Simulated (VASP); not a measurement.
# HgTe (Cmcm) in VASP: single point with r2SCAN

Aim: the single point of HgTe with r2SCAN.

Everything below comes from runs of VASP 6.6.1. Logs are shortened: lines on timing, memory, paths and dates and some standing lists are left out, and cuts for length are marked.

## Step 1: The cell of the first run

Symmetry: Cmcm, No. 63, orthorhombic system. The conventional cell has a = 5.907 Å, b = 6.784 Å, c = 5.855 Å, α = 90.00°, β = 90.00°, γ = 90.00°. Hg (site symmetry m2m) has 6 Te at 2.98 to 3.76 Å and 2 Hg at 3.78 Å within 3.9 Å. Te (site symmetry m2m) has 6 Hg at 2.98 to 3.76 Å within 3.9 Å.

## Step 2: Single point, r2SCAN

The input, POSCAR:

```
HgTe
1.0
    2.9534868717     -3.3921426310      0.0000000000
    2.9534868717      3.3921426310      0.0000000000
    0.0000000000      0.0000000000      5.8546924979
Hg Te
2 2
Direct
    0.3235325388      0.6764674612      0.7500000000
    0.6764674612      0.3235325388      0.2500000000
    0.7700436581      0.2299563419      0.7500000000
    0.2299563419      0.7700436581      0.2500000000
```

The input, INCAR.step1:

```
SYSTEM = HgTe
  PREC = Accurate
  ENCUT = 520
  ISMEAR = 0
  SIGMA = 0.15
  LREAL = .False.
  LASPH = .True.
  NELM = 100
  NBANDS = 26
  GGA = PE
  ALGO = Normal
  EDIFF = 1E-4
  LWAVE = .True.
  LCHARG = .False.
```

The input, INCAR.step2:

```
SYSTEM = HgTe
  PREC = Accurate
  ENCUT = 520
  EDIFF = 1E-7
  ISMEAR = 0
  SIGMA = 0.15
  LREAL = .False.
  LASPH = .True.
  NELM = 100
  ALGO = Normal
  ISIF = 2
  LWAVE = .False.
  LCHARG = .False.
  METAGGA = R2SCAN
  LMIXTAU = .True.
  NBANDS = 26
  ISTART = 1
```

The input, KPOINTS:

```
regular mesh
0
Gamma
  12 12 8
  0 0 0
```

Potentials or basis: VASP PAW PBE potentials, release 64 (Hg, Te).

Launch:

```sh
$ cat potpaw_PBE.64/Hg/POTCAR potpaw_PBE.64/Te/POTCAR > POTCAR
$ cp INCAR.step1 INCAR
$ mpirun -np 1 vasp_std > vasp.out
$ cp INCAR.step2 INCAR
$ mpirun -np 1 vasp_std > vasp.out
```

OUTCAR:

```text
SYSTEM = HgTe
   PREC = Accurate
   ENCUT = 520
   EDIFF = 1E-7
   ISMEAR = 0
   LREAL = .False.
   LASPH = .True.
   NELM = 100
   ISIF = 2
   METAGGA = R2SCAN
   ISTART = 1

 ion  position               nearest neighbor table
   1  0.324  0.676  0.750-   3 2.98   3 2.98   4 3.00   4 3.00   3 3.03   3 3.76   2 3.78   2 3.78

   2  0.676  0.324  0.250-   4 2.98   4 2.98   3 3.00   3 3.00   4 3.03   4 3.76   1 3.78   1 3.78

   3  0.770  0.230  0.750-   1 2.98   1 2.98   2 3.00   2 3.00   1 3.03   1 3.76
   4  0.230  0.770  0.250-   2 2.98   2 2.98   1 3.00   1 3.00   2 3.03   2 3.76

  LATTYP: Found a base centered orthorhombic cell.
 ALAT       =     5.9069737434
 B/A-ratio  =     1.1485213168
 C/A-ratio  =     0.9911492335

  Lattice vectors:

 A1 = (   2.9534868717,  -3.3921426310,   0.0000000000)
 A2 = (   2.9534868717,   3.3921426310,   0.0000000000)
 A3 = (   0.0000000000,   0.0000000000,   5.8546924979)

Analysis of symmetry for initial positions (statically):
=====================================================================
 Subroutine PRICEL returns:
 Original cell was already a primitive cell.

 Routine SETGRP: Setting up the symmetry group for a
 base centered orthorhombic supercell.

 Subroutine GETGRP returns: Found  8 space group operations
 (whereof  4 operations were pure point group operations)
 out of a pool of  8 trial point group operations.

The static configuration has the point symmetry C_2h.
 The point group associated with its full space group is D_2h.

Analysis of symmetry for dynamics (positions and initial velocities):
=====================================================================
 Subroutine PRICEL returns:
 Original cell was already a primitive cell.

 Routine SETGRP: Setting up the symmetry group for a
 base centered orthorhombic supercell.

 Subroutine GETGRP returns: Found  8 space group operations
 (whereof  4 operations were pure point group operations)
 out of a pool of  8 trial point group operations.

The dynamic configuration has the point symmetry C_2h.
 The point group associated with its full space group is D_2h.

 Subroutine INISYM returns: Found  8 space group operations
 (whereof  4 operations are pure point group operations),
 and found     1 'primitive' translations

----------------------------------------------------------------------------------------

                                     Primitive cell

  volume of cell :     117.3122

  direct lattice vectors                    reciprocal lattice vectors
     2.953486872 -3.392142631  0.000000000     0.169291425 -0.147399462  0.000000000
     2.953486872  3.392142631  0.000000000     0.169291425  0.147399462  0.000000000
     0.000000000  0.000000000  5.854692498     0.000000000  0.000000000  0.170803164

  length of vectors
     4.497745694  4.497745694  5.854692498     0.224468679  0.224468679  0.170803164

  position of ions in fractional coordinates (direct lattice)
     0.323532539  0.676467461  0.750000000
     0.676467461  0.323532539  0.250000000
     0.770043658  0.229956342  0.750000000
     0.229956342  0.770043658  0.250000000

  ion indices of the primitive-cell ions
   primitive index   ion index
                 1           1
                 2           2
                 3           3
                 4           4

----------------------------------------------------------------------------------------

 KPOINTS: regular mesh

Automatic generation of k-mesh.
 Grid dimensions read from file:
 generate k-points for:   12   12    8

 Generating k-lattice:

  Cartesian coordinates                     Fractional coordinates (reciprocal lattice)
     0.014107619 -0.012283289  0.000000000     0.083333333  0.000000000  0.000000000
     0.014107619  0.012283289  0.000000000     0.000000000  0.083333333  0.000000000
     0.000000000  0.000000000  0.021350395     0.000000000  0.000000000  0.125000000

  Length of vectors
     0.018705723  0.018705723  0.021350395

  Shift w.r.t. Gamma in fractional coordinates (k-lattice)
     0.000000000  0.000000000  0.000000000

 Subroutine IBZKPT returns following result:
 ===========================================

 Found    215 irreducible k-points:

 Following reciprocal coordinates:
            Coordinates               Weight
  0.000000  0.000000  0.000000      1.000000
  0.083333  0.000000  0.000000      4.000000
  0.166667  0.000000  0.000000      4.000000
  0.250000  0.000000  0.000000      4.000000
  0.333333  0.000000  0.000000      4.000000
  0.416667 -0.000000  0.000000      4.000000
[... 16 lines left out ...]
  0.500000  0.166667  0.000000      4.000000
 -0.416667  0.166667  0.000000      4.000000
 [... further k-points ...]
   k-points           NKPTS =    215   k-points in BZ     NKDIM =    215   number of bands    NBANDS=     26
   number of dos      NEDOS =    301   number of ions     NIONS =      4
   total plane-waves  NPLWV =  62208
   dimension x,y,z NGX =    36 NGY =   36 NGZ =   48
   dimension x,y,z NGXF=    72 NGYF=   72 NGZF=   96
   ions per type =               2   2
   NGX,Y,Z   is equivalent  to a cutoff of  13.31, 13.31, 13.63 a.u.
   NGXF,Y,Z  is equivalent  to a cutoff of  26.61, 26.61, 27.26 a.u.
 SYSTEM =  HgTe
   PREC   = accura    normal or accurate (medium, high low for compatibility)
   ISTART =      1    job   : 0-new  1-cont  2-samecut
   ICHARG =      0    charge: 1-file 2-atom 10-const
   ISPIN  =      1    spin polarized calculation?
   LNONCOLLINEAR =      F non collinear calculations
   LSORBIT =      F    spin-orbit coupling
   LASPH  =      T    aspherical Exc in radial PAW
   ENCUT  =  520.0 eV  38.22 Ry    6.18 a.u.   8.36  8.36 10.89*2*pi/ulx,y,z
   NELM   =    100;   NELMIN=  2; NELMDL=  0     # of ELM steps
   EDIFF  = 0.1E-06   stopping-criterion for ELM
   LREAL  =      F    real-space projection
   EDIFFG = 0.1E-05   stopping-criterion for IOM
   NSW    =      0    number of steps for IOM
   IBRION =     -1    ionic relax: 0-MD 1-quasi-New 2-CG
   NFREE  =      0    steps in history (QN), initial steepest desc. (CG)
   ISIF   =      2    stress and relaxation
   ISYM   =      2    0-nonsym 1-usesym 2-fastsym
   POTIM  = 0.5000    time-step for ionic-motion
   TEBEG  =    0.0;   TEEND  =   0.0 temperature during run
   PSTRESS=    0.0 pullay stress
   NELECT =      36.0000    total number of electrons
   NUPDOWN=      -1.0000    fix difference up-down
   EMIN   =  10.00;   EMAX   =-10.00  energy-range for DOS
   EFERMI =   0.00;   METHOD = LEGACY
   ISMEAR =     0;   SIGMA  =   0.15  broadening in eV -4-tet -1-fermi 0-gaus
   EFERMI_NEDOS =   21; number of points for ismear=-14 and -15
   IALGO  =     38    algorithm
   IMIX   =      4    mixing-type and parameters
     AMIX     =   0.40;   BMIX     =  1.00
     AMIX_MAG =   1.60;   BMIX_MAG =  1.00
  volume/ion in A,a.u.               =      29.33       197.92
  Fermi-wavevector in a.u.,A,eV,Ry     =   1.104234  2.086700 16.590039  1.219333
  Thomas-Fermi vector in A             =   2.240704
   LORBIT       =      0    0 simple, 1 ext, 2 COOP (PROOUT), +10 PAW based schemes
   METAGGA = R2SCAN    functional components
   LHFCALC =     F    Hartree Fock is set to
   AEXX    =    0.0000 exact exchange contribution
   IVDW    =     0    specifies the selected vdW correction
   LEPSILON=     F    determine dielectric tensor
   LRPA    =     F    only Hartree local field effects (RPA)
 non-spin polarized calculation
 Gauss-broadening in eV      SIGMA  =   0.15
  energy-cutoff  :      520.00
  volume of cell :      117.31
 maximum number of plane-waves:      3186
 NGX is ok and might be reduce to    36

 number of electron      36.0000002 magnetization

 Free energy of the ion-electron system (eV)
  ---------------------------------------------------
  ext. energy  EPLUGINS =         0.00000000
  ---------------------------------------------------
  free energy    TOTEN  =      -149.68725737 eV

  energy without entropy =     -149.67064704  energy(sigma->0) =     -149.67895220

 E-fermi :   3.8896     XC(G=0): -10.2207

 val. band max:        3.8786576551   @ k =   0.1667   0.0833   0.3750
 cond. band min:       3.9021941706   @ k =   0.4167   0.0833   0.3750
 fundamental gap:      0.0235365155
 Fermi energy:         3.8896025503

 k-point     1 :       0.0000    0.0000    0.0000
  band No.  band energies     occupation
      1      -8.4784      2.00000
      2      -7.3536      2.00000
      3      -3.2597      2.00000
      4      -3.1264      2.00000
      5      -3.1213      2.00000
      6      -3.1124      2.00000
[... 18 lines left out ...]
     25      11.4394      0.00000
     26      11.7692      0.00000

 k-point     2 :       0.0833    0.0000    0.0000
  band No.  band energies     occupation
      1      -8.4420      2.00000
      2      -7.3432      2.00000
      3      -3.2816      2.00000
      4      -3.1710      2.00000
      5      -3.1160      2.00000
      6      -3.1100      2.00000
[... 18 lines left out ...]
     25      11.4257      0.00000
     26      12.0240      0.00000

 k-point     3 :       0.1667    0.0000    0.0000
  band No.  band energies     occupation
      1      -8.3355      2.00000
      2      -7.3184      2.00000
      3      -3.3359      2.00000
      4      -3.2355      2.00000
      5      -3.1294      2.00000
      6      -3.0985      2.00000
[... 18 lines left out ...]
     25      11.5066      0.00000
     26      11.7947      0.00000

 k-point     4 :       0.2500    0.0000    0.0000
  band No.  band energies     occupation
      1      -8.1688      2.00000
      2      -7.2980      2.00000
      3      -3.4040      2.00000
      4      -3.3045      2.00000
      5      -3.1558      2.00000
      6      -3.1092      2.00000
[... 18 lines left out ...]
     25      11.2190      0.00000
     26      11.6355      0.00000

 k-point     5 :       0.3333    0.0000    0.0000
  band No.  band energies     occupation
      1      -7.9597      2.00000
      2      -7.3109      2.00000
      3      -3.4689      2.00000
      4      -3.3721      2.00000
      5      -3.1878      2.00000
      6      -3.1174      2.00000
[... 18 lines left out ...]
     25      11.0932      0.00000
     26      11.5603      0.00000

 k-point     6 :       0.4167   -0.0000    0.0000
  band No.  band energies     occupation
      1      -7.7357      2.00000
      2      -7.3854      2.00000
      3      -3.5159      2.00000
      4      -3.4284      2.00000
      5      -3.2129      2.00000
      6      -3.1814      2.00000
[... 427 lines left out ...]
 k-point    21 :       0.3333    0.1667    0.0000
  band No.  band energies     occupation
      1      -7.7677      2.00000
      2      -7.3443      2.00000
      3      -3.5171      2.00000
      4      -3.4519      2.00000
      5      -3.2236      2.00000
      6      -3.0955      2.00000
[... 18 lines left out ...]
     25      10.5903      0.00000
     26      11.7610      0.00000

 k-point    22 :       0.4167    0.1667    0.0000
  band No.  band energies     occupation
      1      -7.5867      2.00000
      2      -7.4595      2.00000
      3      -3.4737      2.00000
      4      -3.4136      2.00000
      5      -3.2346      2.00000
      6      -3.1029      2.00000
[... 18 lines left out ...]
     25      11.0702      0.00000
     26      11.2242      0.00000

 k-point    23 :       0.5000    0.1667    0.0000
  band No.  band energies     occupation
      1      -7.6256      2.00000
      2      -7.4452      2.00000
      3      -3.4125      2.00000
      4      -3.3223      2.00000
      5      -3.2302      2.00000
      6      -3.1090      2.00000
[... 18 lines left out ...]
     25      10.8168      0.00000
     26      11.8551      0.00000

 k-point    24 :      -0.4167    0.1667    0.0000
  band No.  band energies     occupation
      1      -7.8182      2.00000
      2      -7.3593      2.00000
      3      -3.3748      2.00000
      4      -3.2417      2.00000
      5      -3.2104      2.00000
      6      -3.1105      2.00000
[... 18 lines left out ...]
     25      10.9502      0.00000
     26      12.0044      0.00000

 [... further k-points ...]

------------------------ aborting loop because EDIFF is reached ----------------------------------------

  FORCE on cell =-STRESS in cart. coord.  units (eV):
  Direction    XX          YY          ZZ          XY          YZ          ZX
  --------------------------------------------------------------------------------------
  -------------------------------------------------------------------------------------
  Total        0.1545784      0.0430302      0.1461022      0.0000000     -0.0000000      0.0000000
  in kB        2.1111355      0.5876797      1.9953729      0.0000000     -0.0000000      0.0000000
  external PRESSURE =       1.5647294 kB  Pullay stress =       0.0000000 kB

 VOLUME and BASIS-vectors are now :
 -----------------------------------------------------------------------------
  energy-cutoff  :      520.00
  volume of cell :      117.31
      direct lattice vectors                 reciprocal lattice vectors
     2.953486872 -3.392142631  0.000000000     0.169291425 -0.147399462  0.000000000
     2.953486872  3.392142631  0.000000000     0.169291425  0.147399462  0.000000000
     0.000000000  0.000000000  5.854692498     0.000000000  0.000000000  0.170803164

 POSITION                                       TOTAL-FORCE (eV/Angst)
 -----------------------------------------------------------------------------------
      2.95349      1.19721      4.39102         0.000000     -0.004783     -0.000000
      2.95349     -1.19721      1.46367         0.000000      0.004783      0.000000
      2.95349     -1.83205      4.39102         0.000000     -0.017032     -0.000000
      2.95349      1.83205      1.46367         0.000000      0.017032      0.000000
 -----------------------------------------------------------------------------------
    total drift:                                0.000000      0.000000      0.000000

  FREE ENERGIE OF THE ION-ELECTRON SYSTEM (eV)
  ---------------------------------------------------
  free  energy   TOTEN  =      -149.6872573664 eV

  energy  without entropy=     -149.6706470374  energy(sigma->0) =     -149.67895220
```

Wall time 51 min (1 thread of Oxide Virtual Turin-like, shared host); peak memory 0.64 GiB.

What came out:

```
Free energy            : -149.6873 eV
Pressure               : 0.2 GPa
Largest force          : 0.017 eV/Å
Band gap on the k mesh : zero (bands 18 and 19 overlap by 2.45 eV)
```

Forces on the atoms (eV/Å):
```
Hg   0.000 -0.005  0.000
Hg   0.000  0.005  0.000
Te   0.000 -0.017  0.000
Te   0.000  0.017  0.000
```

Stress tensor (GPa, compression positive):
```
0.21 0.00 0.00
0.00 0.06 0.00
0.00 0.00 0.20
```

Caveat: the PAW data sets were made with another functional, which shifts forces and pressure a little; spin-orbit coupling is left out, which moves the levels of the heavy elements.

The gap in the log of VASP goes by the Fermi energy; the results here count the filled bands.